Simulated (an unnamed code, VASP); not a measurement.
## Ti3O4: VASP beside the unnamed code

```
Ti O
1.0
     2.91282   -4.03035    0.00000
     2.91282    4.03035    0.00000
     0.00000    0.00000    2.96903
Ti O
3 4
Direct
  0.00000 0.00000 0.50000
  0.50000 0.00000 0.00000
  0.00000 0.50000 0.00000
  0.77489 0.77489 0.00000
  0.27376 0.72624 0.50000
  0.22511 0.22511 0.00000
  0.72624 0.27376 0.50000
```

Change from the starting cell: mode 11 (425.2 1/cm) frozen in, largest displacement +0.120 Å.

Alike in both runs: task single point; functional PBEsol; k mesh 8 × 8 × 14; occupations gaussian, width 0.15 eV; no spin polarisation.

|  | VASP | unnamed code |
| --- | --- | --- |
| version | VASP 6.6.1 | unnamed code |
| potentials or method | VASP PAW PBE potentials, release 64 (Ti_sv, O) | scalar-relativistic, plane waves, PAW |
| plane-wave cutoff (eV) | 520 | 420 |
| valence electrons in the cell | 60 | 60 |

|  | VASP | unnamed code | unnamed code less VASP |
| --- | --- | --- | --- |
| gap on the k mesh at the Fermi level (eV) | none | none | - |
| pressure (GPa) | 0.9 | 0.2 | -0.75 |
| traceless stress, the component that is largest in VASP (GPa) | -6.89 | -6.84 | +0.044 |
| rms of the force components (eV/Å) | 0.440 | 0.437 | -0.0031 |

VASP's potentials were made for PBE, not for PBEsol. Atom by atom the forces differ by 0.012 eV/Å (rms over components). A gap of «none» marks a metal or a gap that the smearing closes.

Time and hardware:

|  | VASP | unnamed code |
| --- | --- | --- |
| wall time | not given | 37 s |
| run on | 1 core | 2 threads |
| processor | Intel Xeon 8259CL | Intel Xeon at 2.5 GHz (Skylake/Cascade Lake) |
| launch command | `mpirun -np 1 vasp_std > vasp.out` | `dft run input.yaml --threads 2 --pin off --max-ram 5120MiB --backend cpu --events-out ev --progress --plain --runs-dir out` |

Each run was timed once on a host shared with other jobs, which can slow it. A time includes anything else that the run computed. The unnamed code was a development build.
